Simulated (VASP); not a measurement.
A run of VASP 6.6.1:

The input INCAR:

```
ALGO = Normal
EDIFF = 1E-7
EDIFFG = -0.002
ENCUT = 500
GGA = PE
GGA_COMPAT = False
IBRION = 2
ISIF = 3
ISMEAR = 0
LASPH = True
LCHARG = False
LREAL = False
LWAVE = False
NELM = 120
NELMIN = 4
NSW = 100
PREC = Accurate
SIGMA = 0.02
```

The input KPOINTS:

```
k-points
0
Gamma
  8 8 8
```

File POSCAR:

```
GaP
1.0
    0.0000000000      2.7258124900      2.7258124900
    2.7258124900      0.0000000000      2.7258124900
    2.7258124900      2.7258124900      0.0000000000
Ga P
1 1
Direct
    0.0000000000      0.0000000000      0.0000000000
    0.2500000000      0.2500000000      0.2500000000
```

Potentials or basis: VASP PAW PBE potentials, release 64 (Ga_d, P).

Launch:

```bash
$ cat potpaw_PBE.64/Ga_d/POTCAR potpaw_PBE.64/P/POTCAR > POTCAR
$ mpirun -np 1 vasp_std > vasp.out
```

Hardware: 1 thread of Intel(R) Xeon(R) Processor (Emerald Rapids) (shared host).

Q: Estimate the wall time of this run.

A: Run time: 37 s on 1 thread of Intel(R) Xeon(R) Processor (Emerald Rapids) (shared host), peak memory 0.16 GiB. Counts: scf iterations 32, k points 29, ion steps 3.
